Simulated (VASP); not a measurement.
**CaTi2O4: single point with BLYP+D3(BJ)**

The system is CaTi2O4.

```
Ca Ti O
1.0
     1.52119   -4.85891    0.00000
     1.52119    4.85891    0.00000
     0.00000    0.00000   10.04717
Ca Ti O
2 4 8
Direct
  0.37968 0.62032 0.75000
  0.62032 0.37968 0.25000
  0.12435 0.87565 0.93456
  0.87565 0.12435 0.06544
  0.12435 0.87565 0.56544
  0.87565 0.12435 0.43456
  0.50000 0.50000 0.00000
  0.50000 0.50000 0.50000
  0.06035 0.93965 0.75000
  0.93965 0.06035 0.25000
  0.23226 0.76774 0.10801
  0.76774 0.23226 0.89199
  0.23226 0.76774 0.39199
  0.76774 0.23226 0.60801
```

- Program: VASP 6.6.1
- Task: single point
- Functional: BLYP
- Dispersion: D3(BJ)
- Potentials or basis: VASP PAW PBE potentials, release 64 (Ca_sv, Ti_sv, O)
- Cutoff: 520 eV
- k mesh: 10 × 10 × 4
- Occupations: gaussian, width 0.1 eV
- Spin: no spin polarisation
- Dipole correction: no
- Further INCAR settings: ALGO = Normal; EDIFF = 1e-06; NBANDS = 71

The pressure is 1.0 GPa. The largest force is 0.016 eV/Å and the band gap on the k mesh is zero (bands 58 and 59 overlap by 0.27 eV). The dispersion energy per atom is -0.700 eV.

Forces in eV/Å, atoms in the order of the input:
```
Ca   0.000  0.008  0.000
Ca   0.000 -0.008  0.000
Ti   0.000 -0.016  0.004
Ti   0.000  0.016 -0.004
Ti   0.000 -0.016 -0.004
Ti   0.000  0.016  0.004
O    0.000  0.000  0.000
O    0.000  0.000  0.000
O    0.000 -0.006  0.000
O    0.000  0.006  0.000
O    0.000 -0.007  0.007
O    0.000  0.007 -0.007
O    0.000 -0.007 -0.007
O    0.000  0.007  0.007
```

Levels at points of the mesh, in eV from the Fermi level:
```csv
k point,band 55,band 56,band 57,band 58,band 59,band 60,band 61,band 62
"(0.00, 0.00, 0.00)",-3.75,-3.56,-1.31,-1.18,0.34,0.52,0.64,0.79
"(0.50, 0.00, 0.00)",-4.30,-4.29,-0.50,-0.10,0.26,0.52,0.64,0.72
"(0.50, 0.50, 0.00)",-4.06,-3.64,-1.90,-1.58,0.50,0.55,0.56,0.59
"(0.00, 0.00, 0.50)",-3.93,-3.93,-1.24,-1.24,0.49,0.49,0.62,0.62
"(0.50, 0.00, 0.50)",-4.39,-4.39,-0.23,-0.23,0.15,0.15,0.69,0.69
"(0.50, 0.50, 0.50)",-3.79,-3.79,-1.75,-1.75,0.47,0.47,0.55,0.55
```

It took 13 min on 1 thread of Intel(R) Xeon(R) 6975P-C (Granite Rapids) (shared host), peak memory 0.88 GiB.

Caveat: the PAW data sets were made with another functional, which shifts forces and pressure a little; semilocal functionals often make such compounds metallic where correlation or magnetic order opens a gap, which also shifts bond lengths.
